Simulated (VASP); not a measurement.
# Nb (Im-3m) in VASP: single point with PBE

Aim: the single point of Nb with PBE.

Everything below comes from runs of VASP 6.6.1. Logs are shortened: lines on timing, memory, paths and dates and some standing lists are left out, and cuts for length are marked.

## (1) The cell of the first run

Symmetry: Im-3m, No. 229, cubic system. The conventional cell has a = 3.309 Å, b = 3.309 Å, c = 3.309 Å, α = 90.00°, β = 90.00°, γ = 90.00°. Within 3.8 Å of Nb (site symmetry m-3m) lie 14 Nb at 2.87 to 3.31 Å.

## (2) Single point, PBE

INCAR reads:

```
PREC = Accurate ; ENCUT = 500
EDIFF = 1E-6 ; ISMEAR = 1
SIGMA = 0.1 ; LREAL = False
LASPH = True ; NELM = 120
ALGO = Normal ; ISIF = 2
LWAVE = False ; LCHARG = True
GGA = PE ; LELF = True
LVHAR = True ; NBANDS = 12
GGA_COMPAT = False
```

KPOINTS reads:

```
Automatic mesh
0
Gamma
  16 16 16
```

POSCAR reads:

```
Nb
1.0
   -1.6542874479      1.6542874479      1.6542874479
    1.6542874479     -1.6542874479      1.6542874479
    1.6542874479      1.6542874479     -1.6542874479
Nb
1
Direct
    0.0000000000      0.0000000000      0.0000000000
```

Potentials or basis: VASP PAW PBE potentials, release 64 (Nb_sv).

Run with:

```
> cat potpaw_PBE.64/Nb_sv/POTCAR > POTCAR
> mpirun -np 1 vasp_std > vasp.out
```

OUTCAR:

```text
PREC = Accurate
   ENCUT = 500
   EDIFF = 1E-6
   ISMEAR = 1
   LREAL = False
   LASPH = True
   NELM = 120
   ISIF = 2
   GGA = PE

 ion  position               nearest neighbor table
   1  0.000  0.000  0.000-

  LATTYP: Found a body centered cubic cell.
 ALAT       =     3.3085748958

  Lattice vectors:

 A1 = (  -1.6542874479,   1.6542874479,   1.6542874479)
 A2 = (   1.6542874479,  -1.6542874479,   1.6542874479)
 A3 = (   1.6542874479,   1.6542874479,  -1.6542874479)

Analysis of symmetry for initial positions (statically):
=====================================================================
 Subroutine PRICEL returns:
 Original cell was already a primitive cell.

 Routine SETGRP: Setting up the symmetry group for a
 body centered cubic supercell.

 Subroutine GETGRP returns: Found 48 space group operations
 (whereof 48 operations were pure point group operations)
 out of a pool of 48 trial point group operations.

The static configuration has the point symmetry O_h .

Analysis of symmetry for dynamics (positions and initial velocities):
=====================================================================
 Subroutine PRICEL returns:
 Original cell was already a primitive cell.

 Routine SETGRP: Setting up the symmetry group for a
 body centered cubic supercell.

 Subroutine GETGRP returns: Found 48 space group operations
 (whereof 48 operations were pure point group operations)
 out of a pool of 48 trial point group operations.

The dynamic configuration has the point symmetry O_h .

 Subroutine INISYM returns: Found 48 space group operations
 (whereof 48 operations are pure point group operations),
 and found     1 'primitive' translations

----------------------------------------------------------------------------------------

                                     Primitive cell

  volume of cell :      18.1089

  direct lattice vectors                    reciprocal lattice vectors
    -1.654287448  1.654287448  1.654287448     0.000000000  0.302244934  0.302244934
     1.654287448 -1.654287448  1.654287448     0.302244934  0.000000000  0.302244934
     1.654287448  1.654287448 -1.654287448     0.302244934  0.302244934  0.000000000

  length of vectors
     2.865309910  2.865309910  2.865309910     0.427438884  0.427438884  0.427438884

  position of ions in fractional coordinates (direct lattice)
     0.000000000  0.000000000  0.000000000

  ion indices of the primitive-cell ions
   primitive index   ion index
                 1           1

----------------------------------------------------------------------------------------

 KPOINTS: Automatic mesh

Automatic generation of k-mesh.
 Grid dimensions read from file:
 generate k-points for:   16   16   16

 Generating k-lattice:

  Cartesian coordinates                     Fractional coordinates (reciprocal lattice)
     0.000000000  0.018890308  0.018890308     0.062500000  0.000000000  0.000000000
     0.018890308  0.000000000  0.018890308     0.000000000  0.062500000  0.000000000
     0.018890308  0.018890308  0.000000000     0.000000000  0.000000000  0.062500000

  Length of vectors
     0.026714930  0.026714930  0.026714930

  Shift w.r.t. Gamma in fractional coordinates (k-lattice)
     0.000000000  0.000000000  0.000000000

 Subroutine IBZKPT returns following result:
 ===========================================

 Found    145 irreducible k-points:

 Following reciprocal coordinates:
            Coordinates               Weight
  0.000000  0.000000  0.000000      1.000000
  0.062500  0.000000  0.000000     12.000000
  0.125000  0.000000  0.000000     12.000000
  0.187500  0.000000  0.000000     12.000000
  0.250000  0.000000  0.000000     12.000000
  0.312500  0.000000  0.000000     12.000000
[... 16 lines left out ...]
  0.187500  0.187500  0.000000     24.000000
  0.250000  0.187500 -0.000000     48.000000
 [... further k-points ...]
   k-points           NKPTS =    145   k-points in BZ     NKDIM =    145   number of bands    NBANDS=     12
   number of dos      NEDOS =    301   number of ions     NIONS =      1
   total plane-waves  NPLWV =  13824
   dimension x,y,z NGX =    24 NGY =   24 NGZ =   24
   dimension x,y,z NGXF=    48 NGYF=   48 NGZF=   48
   ions per type =               1
   NGX,Y,Z   is equivalent  to a cutoff of  13.92, 13.92, 13.92 a.u.
   NGXF,Y,Z  is equivalent  to a cutoff of  27.85, 27.85, 27.85 a.u.
 SYSTEM =  unknown system
   PREC   = accura    normal or accurate (medium, high low for compatibility)
   ISTART =      0    job   : 0-new  1-cont  2-samecut
   ICHARG =      2    charge: 1-file 2-atom 10-const
   ISPIN  =      1    spin polarized calculation?
   LNONCOLLINEAR =      F non collinear calculations
   LSORBIT =      F    spin-orbit coupling
   LASPH  =      T    aspherical Exc in radial PAW
   ENCUT  =  500.0 eV  36.75 Ry    6.06 a.u.   5.22  5.22  5.22*2*pi/ulx,y,z
   NELM   =    120;   NELMIN=  2; NELMDL= -5     # of ELM steps
   EDIFF  = 0.1E-05   stopping-criterion for ELM
   LREAL  =      F    real-space projection
   EDIFFG = 0.1E-04   stopping-criterion for IOM
   NSW    =      0    number of steps for IOM
   IBRION =     -1    ionic relax: 0-MD 1-quasi-New 2-CG
   NFREE  =      0    steps in history (QN), initial steepest desc. (CG)
   ISIF   =      2    stress and relaxation
   ISYM   =      2    0-nonsym 1-usesym 2-fastsym
   POTIM  = 0.5000    time-step for ionic-motion
   TEBEG  =    0.0;   TEEND  =   0.0 temperature during run
   PSTRESS=    0.0 pullay stress
   NELECT =      13.0000    total number of electrons
   NUPDOWN=      -1.0000    fix difference up-down
   EMIN   =  10.00;   EMAX   =-10.00  energy-range for DOS
   EFERMI =   0.00;   METHOD = LEGACY
   ISMEAR =     1;   SIGMA  =   0.10  broadening in eV -4-tet -1-fermi 0-gaus
   EFERMI_NEDOS =   21; number of points for ismear=-14 and -15
   IALGO  =     38    algorithm
   IMIX   =      4    mixing-type and parameters
     AMIX     =   0.40;   BMIX     =  1.00
     AMIX_MAG =   1.60;   BMIX_MAG =  1.00
  volume/ion in A,a.u.               =      18.11       122.21
  Fermi-wavevector in a.u.,A,eV,Ry     =   1.465857  2.770068 29.235343  2.148737
  Thomas-Fermi vector in A             =   2.581664
   LORBIT       =      0    0 simple, 1 ext, 2 COOP (PROOUT), +10 PAW based schemes
   GGA     = PE    functional components
   LHFCALC =     F    Hartree Fock is set to
   AEXX    =    0.0000 exact exchange contribution
   IVDW    =     0    specifies the selected vdW correction
   LEPSILON=     F    determine dielectric tensor
   LRPA    =     F    only Hartree local field effects (RPA)
 non-spin polarized calculation
 Methfessel and Paxton  Order N= 1 SIGMA  =   0.10
  energy-cutoff  :      500.00
  volume of cell :       18.11
 maximum number of plane-waves:       474
 NGX is ok and might be reduce to    24

 number of electron      13.0000000 magnetization

 Free energy of the ion-electron system (eV)
  ---------------------------------------------------
  ext. energy  EPLUGINS =         0.00000000
  ---------------------------------------------------
  free energy    TOTEN  =       -10.21726291 eV

  energy without entropy =      -10.21659125  energy(sigma->0) =      -10.21703902

 E-fermi :  11.1135     XC(G=0): -12.4716

 val. band max:       11.1079099567   @ k =   0.1250   0.0000   0.0000
 cond. band min:      11.1197566383   @ k =  -0.1250   0.1875   0.0625
 fundamental gap:      0.0118466816
 Fermi energy:        11.1135200049

 k-point     1 :       0.0000    0.0000    0.0000
  band No.  band energies     occupation
      1     -43.2664      2.00000
      2     -18.5754      2.00000
      3     -18.5754      2.00000
      4     -18.5754      2.00000
      5       5.1689      2.00000
      6      11.4748     -0.00000
      7      11.4748     -0.00000
      8      11.4748     -0.00000
      9      14.3662      0.00000
     10      14.3662      0.00000
     11      25.3090      0.00000
     12      25.3090      0.00000

 k-point     2 :       0.0625    0.0000    0.0000
  band No.  band energies     occupation
      1     -43.2575      2.00000
      2     -18.6302      2.00000
      3     -18.5920      2.00000
      4     -18.5758      2.00000
      5       5.3297      2.00000
      6      11.3758     -0.00131
      7      11.4514     -0.00002
      8      11.6282     -0.00000
      9      14.2139      0.00000
     10      14.3666      0.00000
     11      25.4409      0.00000
     12      25.5873      0.00000

 k-point     3 :       0.1250    0.0000    0.0000
  band No.  band energies     occupation
      1     -43.2319      2.00000
      2     -18.7842      2.00000
      3     -18.6391      2.00000
      4     -18.5771      2.00000
      5       5.7847      2.00000
      6      11.1079      1.09479
      7      11.3471     -0.00468
      8      12.0806     -0.00000
      9      13.9172      0.00000
     10      14.3773      0.00000
     11      25.7424      0.00000
     12      26.3878      0.00000

 k-point     4 :       0.1875    0.0000    0.0000
  band No.  band energies     occupation
      1     -43.1935      2.00000
      2     -19.0094      2.00000
      3     -18.7088      2.00000
      4     -18.5791      2.00000
      5       6.4418      2.00000
      6      10.7396      2.00000
      7      11.1379      0.60013
      8      12.8100     -0.00000
      9      13.7640      0.00000
     10      14.4209      0.00000
     11      25.8818      0.00000
     12      27.2529      0.00000

 k-point     5 :       0.2500    0.0000    0.0000
  band No.  band energies     occupation
      1     -43.1477      2.00000
      2     -19.2676      2.00000
      3     -18.7899      2.00000
      4     -18.5814      2.00000
      5       7.1068      2.00000
      6      10.3456      2.00000
      7      11.0044      2.06433
      8      13.7750      0.00000
      9      13.8535      0.00000
     10      14.5175      0.00000
     11      25.4362      0.00000
     12      26.9849      0.00000
[... 228 lines left out ...]
      1     -43.0263      2.00000
      2     -19.8069      2.00000
      3     -19.0453      2.00000
      4     -18.6567      2.00000
      5       7.8844      2.00000
      6       9.6244      2.00000
      7      11.9931     -0.00000
      8      14.2186      0.00000
      9      15.3182      0.00000
     10      17.8826      0.00000
     11      22.9528      0.00000
     12      23.8308      0.00000

 k-point    22 :       0.4375    0.1250   -0.0000
  band No.  band energies     occupation
      1     -43.0176      2.00000
      2     -19.8449      2.00000
      3     -19.0656      2.00000
      4     -18.6577      2.00000
      5       7.8352      2.00000
      6       9.5757      2.00000
      7      12.2816     -0.00000
      8      14.2341      0.00000
      9      15.4571      0.00000
     10      18.3020      0.00000
     11      22.5379      0.00000
     12      23.5338      0.00000

 k-point    23 :       0.1875    0.1875    0.0000
  band No.  band energies     occupation
      1     -43.0909      2.00000
      2     -19.4893      2.00000
      3     -18.8960      2.00000
      4     -18.6732      2.00000
      5       8.0868      2.00000
      6      10.0547      2.00000
      7      10.4531      2.00000
      8      13.5755      0.00000
      9      15.0116      0.00000
     10      15.6623      0.00000
     11      25.1192      0.00000
     12      26.4764      0.00000

 k-point    24 :       0.2500    0.1875   -0.0000
  band No.  band energies     occupation
      1     -43.0545      2.00000
      2     -19.6224      2.00000
      3     -19.0073      2.00000
      4     -18.6910      2.00000
      5       8.3908      2.00000
      6       9.8305      2.00000
      7      10.6768      2.00000
      8      13.7988      0.00000
      9      15.1270      0.00000
     10      16.9844      0.00000
     11      24.0934      0.00000
     12      25.7005      0.00000

 [... further k-points ...]
[... 5 lines left out ...]
  --------------------------------------------------------------------------------------
  -------------------------------------------------------------------------------------
  Total       -0.0458870     -0.0458870     -0.0458870      0.0000000      0.0000000      0.0000000
  in kB       -4.0598217     -4.0598217     -4.0598217      0.0000000      0.0000000      0.0000000
  external PRESSURE =      -4.0598217 kB  Pullay stress =       0.0000000 kB

 VOLUME and BASIS-vectors are now :
 -----------------------------------------------------------------------------
  energy-cutoff  :      500.00
  volume of cell :       18.11
      direct lattice vectors                 reciprocal lattice vectors
    -1.654287448  1.654287448  1.654287448     0.000000000  0.302244934  0.302244934
     1.654287448 -1.654287448  1.654287448     0.302244934  0.000000000  0.302244934
     1.654287448  1.654287448 -1.654287448     0.302244934  0.302244934  0.000000000

 POSITION                                       TOTAL-FORCE (eV/Angst)
 -----------------------------------------------------------------------------------
      0.00000      0.00000      0.00000        -0.000000     -0.000000     -0.000000
 -----------------------------------------------------------------------------------
    total drift:                                0.000000      0.000000      0.000000

  FREE ENERGIE OF THE ION-ELECTRON SYSTEM (eV)
  ---------------------------------------------------
  free  energy   TOTEN  =       -10.2172629115 eV

  energy  without entropy=      -10.2165912476  energy(sigma->0) =      -10.21703902
```

It took 23 s on 1 thread of Intel Xeon 8481C, shared host; peak memory 0.15 GiB.

Results:

| Quantity | Value |
| --- | --- |
| Free energy | -10.2173 eV |
| Pressure | -0.4 GPa |
| Band gap on the k mesh | zero (an odd number of electrons rules out a gap without spin polarisation) |
